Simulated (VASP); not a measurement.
# ZnCdO: single point with PBE

Crystal: ZnCdO.

```
Zn Cd O
1.0
     3.15337    0.00000    0.00000
     0.00000    5.60186    0.00000
     0.00000    0.00000    5.46236
Zn Cd O
2 2 2
Cartesian
  1.5767 3.3508 4.9079
  0.0000 2.2510 2.1767
  0.0000 0.1791 4.5918
  1.5767 5.4227 1.8606
  0.0000 2.4475 4.1568
  1.5767 3.1543 1.4256
```

```
Program             : VASP 6.6.1
Task                : single point
Functional          : PBE
Potentials or basis : VASP PAW PBE potentials, release 64 (Zn, Cd, O)
Cutoff              : 520 eV
k mesh              : 6 × 4 × 4
Occupations         : gaussian, width 0.1 eV
Spin                : collinear spin, ferromagnetic start
Starting moments    : [0.0, 0.0, 0.0, 0.0, 1.0, 1.0] μB
```

```json
{"Pressure": "0.7 GPa", "Largest force": "0.068 eV/Å", "Band gap on the k mesh": "zero (filled and empty bands overlap)", "Net moment": "0.00 μB per cell", "Valence electrons inside the program's atomic spheres": "Zn 10.78; Cd 10.28; O 4.98"}
```

Forces in eV/Å, atoms in the order of the input:
```
Zn   0.000  0.064 -0.023
Zn   0.000 -0.064 -0.023
Cd   0.000 -0.011  0.008
Cd   0.000  0.011  0.008
O    0.000 -0.037  0.015
O    0.000  0.037  0.015
```

Stress tensor (GPa, compression positive):
```
0.79 0.00 0.00
0.00 0.56 0.00
0.00 0.00 0.77
```

Levels at points of the mesh, in eV from the Fermi level:
Spin up:
```tsv
k point	band 28	band 29	band 30	band 31	band 32	band 33
(0.00, 0.00, 0.00)	-2.03	-1.69	-0.79	-0.10	2.54	2.83
(0.50, 0.00, 0.00)	-3.17	-1.30	-1.30	2.54	2.54	4.29
(0.00, 0.50, 0.00)	-1.73	-1.65	-1.62	-0.11	1.22	2.73
(0.50, 0.50, 0.00)	-3.14	-1.00	-1.00	2.22	2.22	4.18
(0.00, 0.00, 0.50)	-2.87	-2.22	-2.22	2.63	2.63	4.41
(0.50, 0.00, 0.50)	-2.73	-0.51	-0.51	0.03	0.03	3.91
(0.00, 0.50, 0.50)	-2.16	-1.79	-1.79	0.77	0.77	6.14
(0.50, 0.50, 0.50)	-2.80	-1.17	-1.17	1.09	1.09	3.68
```
Spin down:
```csv
k point,band 26,band 27,band 28,band 29,band 30,band 31,band 32,band 33,band 34,band 35
"(0.00, 0.00, 0.00)",-3.75,-2.76,-2.03,-1.69,-0.79,-0.10,2.54,2.83,4.40,6.59
"(0.50, 0.00, 0.00)",-4.15,-3.17,-3.17,-1.30,-1.30,2.54,2.54,4.29,4.29,4.54
"(0.00, 0.50, 0.00)",-2.67,-2.60,-1.73,-1.65,-1.62,-0.11,1.22,2.73,6.00,6.30
"(0.50, 0.50, 0.00)",-4.28,-3.14,-3.14,-1.00,-1.00,2.22,2.22,4.18,4.18,4.83
"(0.00, 0.00, 0.50)",-4.12,-2.87,-2.87,-2.22,-2.22,2.63,2.63,4.41,4.41,6.55
"(0.50, 0.00, 0.50)",-3.68,-2.73,-2.73,-0.51,-0.51,0.03,0.03,3.91,3.91,6.40
"(0.00, 0.50, 0.50)",-3.53,-2.16,-2.16,-1.79,-1.79,0.77,0.77,6.14,6.14,7.32
"(0.50, 0.50, 0.50)",-3.76,-2.80,-2.80,-1.17,-1.17,1.09,1.09,3.68,3.68,4.97
```

It took 6.1 min on 1 thread of Intel(R) Xeon(R) Processor (Emerald Rapids) (shared host), peak memory 0.36 GiB.
